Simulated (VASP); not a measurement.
Ta3BN3:

```
CELL_PARAMETERS angstrom
4.37235 0.00000 0.00000
0.00000 4.37235 0.00000
0.00000 0.00000 5.51358
ATOMIC_POSITIONS crystal
Ta 0.50000 0.00000 0.58387
Ta 0.00000 0.50000 0.58387
Ta 0.50000 0.50000 0.72769
B 0.50000 0.50000 0.40717
N 0.00000 0.00000 0.79090
N 0.50000 0.00000 0.09045
N 0.00000 0.50000 0.09045
```

The cell was generated, and may not be a known phase.

```yaml
Program: VASP 6.6.1
Task: relaxation of cell and atoms
Functional: PBE
Potentials_or_basis: VASP PAW PBE potentials, release 64 (Ta_pv, B, N)
Cutoff: 600 eV
k_mesh: 3 × 3 × 2
Occupations: gaussian, width 0.15 eV
Spin: no spin polarisation
```

At the start: pressure 15.1 GPa; volume 15.06 Å³/atom.

Question: How do energy, volume and symmetry change on relaxing?

Answer: Over 28 steps the energy falls by 3528.7 meV/atom and the volume is 11.81 Å³/atom (-21.6 %); space group P4mm (No. 99, to 0.1 Å) before, Pm-3m (No. 221, to 0.1 Å).

Step by step:
```tsv
step	energy change (eV)	largest force (eV/Å)	pressure (GPa)	volume (Å³)
1	0.0000	19.3829	15.06	105.41
2	-7.1021	3.8474	-35.95	127.79
3	-6.8950	4.2285	-30.14	119.50
4	-12.6463	24.4387	33.93	81.15
5	-15.3842	7.2064	-7.76	91.36
6	-15.4764	8.6801	-3.95	90.00
7	-15.4840	9.3482	-2.27	89.45
8	-18.5980	6.2658	23.24	80.75
9	-18.6582	8.5794	38.07	78.13
10	-19.5430	9.9566	37.58	77.81
11	-21.2925	13.0305	38.19	76.86
12	-18.3995	24.1815	51.07	74.97
13	-21.4780	13.8582	39.30	76.52
14	-23.3838	8.2836	20.60	78.96
15	-24.5602	1.3673	-2.07	83.55
16	-24.5602	1.2987	-2.58	83.70
17	-24.5859	1.0997	-1.73	83.43
18	-24.6325	0.5790	1.00	82.64
19	-24.6378	0.6083	2.45	82.25
20	-24.6558	0.5421	1.35	82.53
21	-24.6745	0.4230	-1.28	83.22
22	-24.6843	0.1877	-0.64	82.96
23	-24.6875	0.3073	0.03	82.71
24	-24.6914	0.1954	0.17	82.63
25	-24.6974	0.1649	0.68	82.39
26	-24.6977	0.2463	0.84	82.33
27	-24.7004	0.1359	0.11	82.52
28	-24.7009	0.0577	-0.39	82.65
```

Final structure:
```yaml
crystal:
  lattice:
    - [4.36514, 0.00000, 0.00000]
    - [0.00000, 4.36514, 0.00000]
    - [0.00000, 0.00000, 4.33769]
  atoms:
    - { symbol: Ta, position: [0.50000, 0.00000, 0.53625] }
    - { symbol: Ta, position: [0.00000, 0.50000, 0.53625] }
    - { symbol: Ta, position: [0.50000, 0.50000, 0.03947] }
    - { symbol: B, position: [0.50000, 0.50000, 0.53907] }
    - { symbol: N, position: [0.00000, 0.00000, 0.54215] }
    - { symbol: N, position: [0.50000, 0.00000, 0.04061] }
    - { symbol: N, position: [0.00000, 0.50000, 0.04061] }
```

Caveat: the k points lie up to 0.72 Å⁻¹ apart in the final cell, too coarse for converged energies and pressures of a metal; the volume moved by over 15 % at a fixed basis, so the end points are rough; an odd number of electrons without spin polarisation forces a metal; a magnetic or distorted state may lie lower; the relaxation stopped at a loose force limit of 0.08 eV/Å, so its end isn't a converged minimum.

Run time: the PBE cell relaxation behind this (7 atoms in its input) took 11 min on one MPI rank of Intel Xeon 8481C. Command: `mpirun -np 1 vasp_std > vasp.out`. The host was shared, so the time is rough.
